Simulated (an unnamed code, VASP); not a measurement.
# Two plane-wave programs on B2Pb2O

```
B Pb O
1.0
     3.05561    0.00000    0.00000
     0.00000    3.05561    0.00000
     0.00000    0.00000    8.24012
B Pb O
2 2 1
Cartesian
  1.5278 0.0000 4.1201
  0.0000 1.5278 4.1201
  1.5278 1.5278 6.5934
  1.5278 1.5278 1.6467
  0.0000 0.0000 0.0000
```

Change from the starting cell: species swapped into the BaAs2Pd2 type (P4/mmm, No. 123).

Alike in both runs: functional PBE; k mesh 12 × 12 × 6; occupations gaussian, width 0.1 eV; no spin polarisation.

The unnamed code relaxed the structure, and its values are those at the end. VASP's run is a single point on that final structure, the one shown.

```csv
,VASP,unnamed code
version,VASP 6.6.1,unnamed code
potentials or method,"VASP PAW PBE potentials, release 64 (B, Pb_d, O)","scalar-relativistic, plane waves, PAW"
plane-wave cutoff (eV),520,420
valence electrons in the cell,40,40
```

```tsv
	VASP	unnamed code	unnamed code less VASP
gap on the k mesh at the Fermi level (eV)	none	none	-
pressure (GPa)	0.0	0.0	+0.05
```

A gap of «none» marks a metal or a gap that the smearing closes.

Neither program's run includes spin-orbit coupling.

Time and hardware:

|  | unnamed code | VASP |
| --- | --- | --- |
| wall time | 73 s | not given |
| run on | 1 thread | 1 core |
| processor | Arm Neoverse V1 | virtual AMD Turin |
| launch command | `dft run input.yaml --threads 1 --pin off --max-ram 2048MiB --backend cpu --events-out ev --progress --plain --runs-dir out` | `mpirun -np 1 vasp_std > vasp.out` |

Each time is that of a single run on a host shared with other jobs, which can slow it. The unnamed code's time covers its whole relaxation, of 5 steps. The unnamed code was a development build. These times show the scale of the cost.
